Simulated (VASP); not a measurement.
# Ru (P6_3/mmc) in VASP: single point with r2SCAN+rVV10

Aim: the single point of Ru with r2SCAN+rVV10.

All numbers are computed with VASP 6.6.1; they aren't measurements. Logs are shortened: lines on timing, memory, paths and dates and some standing lists are left out, and cuts for length are marked.

## (1) The cell of the first run

It takes space group P6_3/mmc (No. 194, hexagonal). Conventional cell: a = 2.696 Å, b = 2.696 Å, c = 4.259 Å, α = 90.00°, β = 90.00°, γ = 120.00°. Ru (site symmetry -6m2) has 12 Ru at 2.64 to 2.70 Å within 3.5 Å.

## (2) Single point, r2SCAN+rVV10

Contents of POSCAR:

```
Ru
1.0
    2.6961524712      0.0000000000      0.0000000000
   -1.3480762356      2.3349365325      0.0000000000
    0.0000000000      0.0000000000      4.2585107586
Ru
2
Direct
    0.3333333333      0.6666666667      0.2500000000
    0.6666666667      0.3333333333      0.7500000000
```

Contents of INCAR.step1:

```
SYSTEM = Ru
ALGO = Normal
EDIFF = 1E-5
ENCUT = 550
GGA = PE
GGA_COMPAT = .FALSE.
ISMEAR = 0
LASPH = .TRUE.
LCHARG = .FALSE.
LREAL = .FALSE.
LWAVE = .TRUE.
NBANDS = 21
NELM = 120
PREC = Accurate
SIGMA = 0.1
```

Contents of INCAR.step2:

```
SYSTEM = Ru
ALGO = Normal
BPARAM = 11.95
CPARAM = 0.0093
EDIFF = 1E-6
ENCUT = 550
GGA_COMPAT = .FALSE.
ISIF = 2
ISMEAR = 0
ISTART = 1
IVDW_NL = 2
LASPH = .TRUE.
LCHARG = .FALSE.
LMIXTAU = .TRUE.
LREAL = .FALSE.
LUSE_VDW = .TRUE.
LWAVE = .FALSE.
METAGGA = R2SCAN
NBANDS = 21
NELM = 120
PREC = Accurate
SIGMA = 0.1
```

Contents of KPOINTS:

```
k-points
0
G
  18 18 10
  0 0 0
```

Potentials or basis: VASP PAW PBE potentials, release 64 (Ru_pv).

Launch:

```sh
cat potpaw_PBE.64/Ru_pv/POTCAR > POTCAR
cp INCAR.step1 INCAR
mpirun -np 1 vasp_std > vasp.out
cp INCAR.step2 INCAR
mpirun -np 1 vasp_std > vasp.out
```

OUTCAR:

```text
SYSTEM = Ru
   BPARAM = 11.95
   EDIFF = 1E-6
   ENCUT = 550
   ISIF = 2
   ISMEAR = 0
   ISTART = 1
   IVDW_NL = 2
   LASPH = .TRUE.
   LREAL = .FALSE.
   METAGGA = R2SCAN
   NELM = 120
   PREC = Accurate

 ion  position               nearest neighbor table
   1  0.333  0.667  0.250-   2 2.64   2 2.64   2 2.64   2 2.64   2 2.64   2 2.64
   2  0.667  0.333  0.750-   1 2.64   1 2.64   1 2.64   1 2.64   1 2.64   1 2.64

  LATTYP: Found a hexagonal cell.
 ALAT       =     2.6961524712
 C/A-ratio  =     1.5794769784

  Lattice vectors:

 A1 = (   2.6961524712,   0.0000000000,   0.0000000000)
 A2 = (  -1.3480762356,   2.3349365325,   0.0000000000)
 A3 = (   0.0000000000,   0.0000000000,   4.2585107586)

Analysis of symmetry for initial positions (statically):
=====================================================================
 Subroutine PRICEL returns:
 Original cell was already a primitive cell.

 Routine SETGRP: Setting up the symmetry group for a
 hexagonal supercell.

 Subroutine GETGRP returns: Found 24 space group operations
 (whereof 12 operations were pure point group operations)
 out of a pool of 24 trial point group operations.

The static configuration has the point symmetry D_3d.
 The point group associated with its full space group is D_6h.

Analysis of symmetry for dynamics (positions and initial velocities):
=====================================================================
 Subroutine PRICEL returns:
 Original cell was already a primitive cell.

 Routine SETGRP: Setting up the symmetry group for a
 hexagonal supercell.

 Subroutine GETGRP returns: Found 24 space group operations
 (whereof 12 operations were pure point group operations)
 out of a pool of 24 trial point group operations.

The dynamic configuration has the point symmetry D_3d.
 The point group associated with its full space group is D_6h.

 Subroutine INISYM returns: Found 24 space group operations
 (whereof 12 operations are pure point group operations),
 and found     1 'primitive' translations

----------------------------------------------------------------------------------------

                                     Primitive cell

  volume of cell :      26.8088

  direct lattice vectors                    reciprocal lattice vectors
     2.696152471  0.000000000  0.000000000     0.370898905  0.214138583  0.000000000
    -1.348076236  2.334936532  0.000000000     0.000000000  0.428277166  0.000000000
     0.000000000  0.000000000  4.258510759     0.000000000  0.000000000  0.234823875

  length of vectors
     2.696152471  2.696152471  4.258510759     0.428277166  0.428277166  0.234823875

  position of ions in fractional coordinates (direct lattice)
     0.333333333  0.666666667  0.250000000
     0.666666667  0.333333333  0.750000000

  ion indices of the primitive-cell ions
   primitive index   ion index
                 1           1
                 2           2

----------------------------------------------------------------------------------------

 KPOINTS: k-points

Automatic generation of k-mesh.
 Grid dimensions read from file:
 generate k-points for:   18   18   10

 Generating k-lattice:

  Cartesian coordinates                     Fractional coordinates (reciprocal lattice)
     0.020605495  0.011896588  0.000000000     0.055555556 -0.000000000  0.000000000
     0.000000000  0.023793176  0.000000000     0.000000000  0.055555556  0.000000000
     0.000000000  0.000000000  0.023482388     0.000000000  0.000000000  0.100000000

  Length of vectors
     0.023793176  0.023793176  0.023482388

  Shift w.r.t. Gamma in fractional coordinates (k-lattice)
     0.000000000  0.000000000  0.000000000

 Subroutine IBZKPT returns following result:
 ===========================================

 Found    222 irreducible k-points:

 Following reciprocal coordinates:
            Coordinates               Weight
  0.000000  0.000000  0.000000      1.000000
  0.055556  0.000000  0.000000      6.000000
  0.111111  0.000000  0.000000      6.000000
  0.166667  0.000000  0.000000      6.000000
  0.222222  0.000000  0.000000      6.000000
  0.277778 -0.000000  0.000000      6.000000
[... 16 lines left out ...]
  0.333333  0.111111  0.000000     12.000000
  0.388889  0.111111  0.000000     12.000000
 [... further k-points ...]
   k-points           NKPTS =    222   k-points in BZ     NKDIM =    222   number of bands    NBANDS=     21
   number of dos      NEDOS =    301   number of ions     NIONS =      2
   total plane-waves  NPLWV =  20736
   dimension x,y,z NGX =    24 NGY =   24 NGZ =   36
   dimension x,y,z NGXF=    48 NGYF=   48 NGZF=   72
   ions per type =               2
   NGX,Y,Z   is equivalent  to a cutoff of  14.80, 14.80, 14.05 a.u.
   NGXF,Y,Z  is equivalent  to a cutoff of  29.60, 29.60, 28.11 a.u.
 SYSTEM =  Ru
   PREC   = accura    normal or accurate (medium, high low for compatibility)
   ISTART =      1    job   : 0-new  1-cont  2-samecut
   ICHARG =      0    charge: 1-file 2-atom 10-const
   ISPIN  =      1    spin polarized calculation?
   LNONCOLLINEAR =      F non collinear calculations
   LSORBIT =      F    spin-orbit coupling
   LASPH  =      T    aspherical Exc in radial PAW
   ENCUT  =  550.0 eV  40.42 Ry    6.36 a.u.   5.16  5.16  8.14*2*pi/ulx,y,z
   NELM   =    120;   NELMIN=  2; NELMDL=  0     # of ELM steps
   EDIFF  = 0.1E-05   stopping-criterion for ELM
   LREAL  =      F    real-space projection
   EDIFFG = 0.1E-04   stopping-criterion for IOM
   NSW    =      0    number of steps for IOM
   IBRION =     -1    ionic relax: 0-MD 1-quasi-New 2-CG
   NFREE  =      0    steps in history (QN), initial steepest desc. (CG)
   ISIF   =      2    stress and relaxation
   ISYM   =      2    0-nonsym 1-usesym 2-fastsym
   POTIM  = 0.5000    time-step for ionic-motion
   TEBEG  =    0.0;   TEEND  =   0.0 temperature during run
   PSTRESS=    0.0 pullay stress
   NELECT =      28.0000    total number of electrons
   NUPDOWN=      -1.0000    fix difference up-down
   EMIN   =  10.00;   EMAX   =-10.00  energy-range for DOS
   EFERMI =   0.00;   METHOD = LEGACY
   ISMEAR =     0;   SIGMA  =   0.10  broadening in eV -4-tet -1-fermi 0-gaus
   EFERMI_NEDOS =   21; number of points for ismear=-14 and -15
   IALGO  =     38    algorithm
   IMIX   =      4    mixing-type and parameters
     AMIX     =   0.40;   BMIX     =  1.00
     AMIX_MAG =   1.60;   BMIX_MAG =  1.00
  volume/ion in A,a.u.               =      13.40        90.46
  Fermi-wavevector in a.u.,A,eV,Ry     =   1.660995  3.138826 37.537189  2.758906
  Thomas-Fermi vector in A             =   2.748135
   LORBIT       =      0    0 simple, 1 ext, 2 COOP (PROOUT), +10 PAW based schemes
   METAGGA = R2SCAN    functional components
   LHFCALC =     F    Hartree Fock is set to
   AEXX    =    0.0000 exact exchange contribution
   IVDW_NL    =     2    kernel type
   BPARAM     =11.9500
   IVDW    =     0    specifies the selected vdW correction
   LEPSILON=     F    determine dielectric tensor
   LRPA    =     F    only Hartree local field effects (RPA)
 non-spin polarized calculation
 Gauss-broadening in eV      SIGMA  =   0.10
  energy-cutoff  :      550.00
  volume of cell :       26.81
 maximum number of plane-waves:       808
 NGX is ok and might be reduce to    24

 number of electron      27.9999998 magnetization

 Free energy of the ion-electron system (eV)
  ---------------------------------------------------
  ext. energy  EPLUGINS =         0.00000000
  ---------------------------------------------------
  free energy    TOTEN  =       -50.38267000 eV

  energy without entropy =      -50.37393914  energy(sigma->0) =      -50.37830457

 E-fermi :  12.9492     XC(G=0): -15.5240

 val. band max:       12.9451927040   @ k =   0.4444   0.1111   0.5000
 cond. band min:      12.9493100937   @ k =   0.1667   0.1111   0.3000
 fundamental gap:      0.0041173897
 Fermi energy:        12.9491649699

 k-point     1 :       0.0000    0.0000    0.0000
  band No.  band energies     occupation
      1     -32.1805      2.00000
      2     -31.1296      2.00000
      3     -31.1296      2.00000
      4     -30.9373      2.00000
      5     -30.9373      2.00000
      6     -30.8884      2.00000
[... 13 lines left out ...]
     20      21.3570      0.00000
     21      23.9687      0.00000

 k-point     2 :       0.0556    0.0000    0.0000
  band No.  band energies     occupation
      1     -32.1686      2.00000
      2     -31.1549      2.00000
      3     -31.1382      2.00000
      4     -30.9639      2.00000
      5     -30.9407      2.00000
      6     -30.8939      2.00000
[... 13 lines left out ...]
     20      21.3570      0.00000
     21      23.9500      0.00000

 k-point     3 :       0.1111    0.0000    0.0000
  band No.  band energies     occupation
      1     -32.1336      2.00000
      2     -31.2278      2.00000
      3     -31.1624      2.00000
      4     -31.0395      2.00000
      5     -30.9507      2.00000
      6     -30.9105      2.00000
[... 13 lines left out ...]
     20      21.3570      0.00000
     21      23.8900      0.00000

 k-point     4 :       0.1667    0.0000    0.0000
  band No.  band energies     occupation
      1     -32.0776      2.00000
      2     -31.3396      2.00000
      3     -31.1986      2.00000
      4     -31.1532      2.00000
      5     -30.9670      2.00000
      6     -30.9382      2.00000
[... 13 lines left out ...]
     20      21.3570      0.00000
     21      23.7862      0.00000

 k-point     5 :       0.2222    0.0000    0.0000
  band No.  band energies     occupation
      1     -32.0041      2.00000
      2     -31.4767      2.00000
      3     -31.2891      2.00000
      4     -31.2417      2.00000
      5     -30.9879      2.00000
      6     -30.9769      2.00000
[... 13 lines left out ...]
     20      21.3570      0.00000
     21      23.6525      0.00000
[... 382 lines left out ...]
     20      22.0623      0.00000
     21      23.5925      0.00000

 k-point    22 :       0.2778    0.1111    0.0000
  band No.  band energies     occupation
      1     -31.7989      2.00000
      2     -31.7439      2.00000
      3     -31.5921      2.00000
      4     -31.3430      2.00000
      5     -31.1006      2.00000
      6     -31.0908      2.00000
[... 13 lines left out ...]
     20      23.4621      0.00000
     21      23.5093      0.00000

 k-point    23 :       0.3333    0.1111    0.0000
  band No.  band energies     occupation
      1     -31.8480      2.00000
      2     -31.7104      2.00000
      3     -31.6620      2.00000
      4     -31.3957      2.00000
      5     -31.1621      2.00000
      6     -31.1143      2.00000
[... 13 lines left out ...]
     20      22.4676      0.00000
     21      24.4614      0.00000

 k-point    24 :       0.3889    0.1111    0.0000
  band No.  band energies     occupation
      1     -31.9156      2.00000
      2     -31.7075      2.00000
      3     -31.6386      2.00000
      4     -31.4296      2.00000
      5     -31.2163      2.00000
      6     -31.1296      2.00000
[... 13 lines left out ...]
     20      21.3570      0.00000
     21      24.8058      0.00000

 [... further k-points ...]
[... 5 lines left out ...]
  --------------------------------------------------------------------------------------
  -------------------------------------------------------------------------------------
  Total        0.2572530      0.2572530      0.2809643     -0.0000000      0.0000000      0.0000000
  in kB       15.3742431     15.3742431     16.7913025     -0.0000000      0.0000000      0.0000000
  external PRESSURE =      15.8465963 kB  Pullay stress =       0.0000000 kB

 VOLUME and BASIS-vectors are now :
 -----------------------------------------------------------------------------
  energy-cutoff  :      550.00
  volume of cell :       26.81
      direct lattice vectors                 reciprocal lattice vectors
     2.696152471  0.000000000  0.000000000     0.370898905  0.214138583  0.000000000
    -1.348076236  2.334936532  0.000000000     0.000000000  0.428277166  0.000000000
     0.000000000  0.000000000  4.258510759     0.000000000  0.000000000  0.234823875

 POSITION                                       TOTAL-FORCE (eV/Angst)
 -----------------------------------------------------------------------------------
     -0.00000      1.55662      1.06463         0.000000     -0.000000      0.000000
      1.34808      0.77831      3.19388        -0.000000      0.000000      0.000000
 -----------------------------------------------------------------------------------
    total drift:                               -0.000000      0.000000     -0.000000

  FREE ENERGIE OF THE ION-ELECTRON SYSTEM (eV)
  ---------------------------------------------------
  free  energy   TOTEN  =       -50.3826699958 eV

  energy  without entropy=      -50.3739391435  energy(sigma->0) =      -50.37830457
```

Wall time 6.8 min (1 thread of Intel Xeon 8481C, shared host); peak memory 0.33 GiB.

Results:

```
Free energy            : -50.3827 eV
Pressure               : 1.6 GPa
Band gap on the k mesh : zero (bands 14 and 15 overlap by 3.32 eV)
```

Caveat: the PAW data sets were made with another functional, which shifts forces and pressure a little.
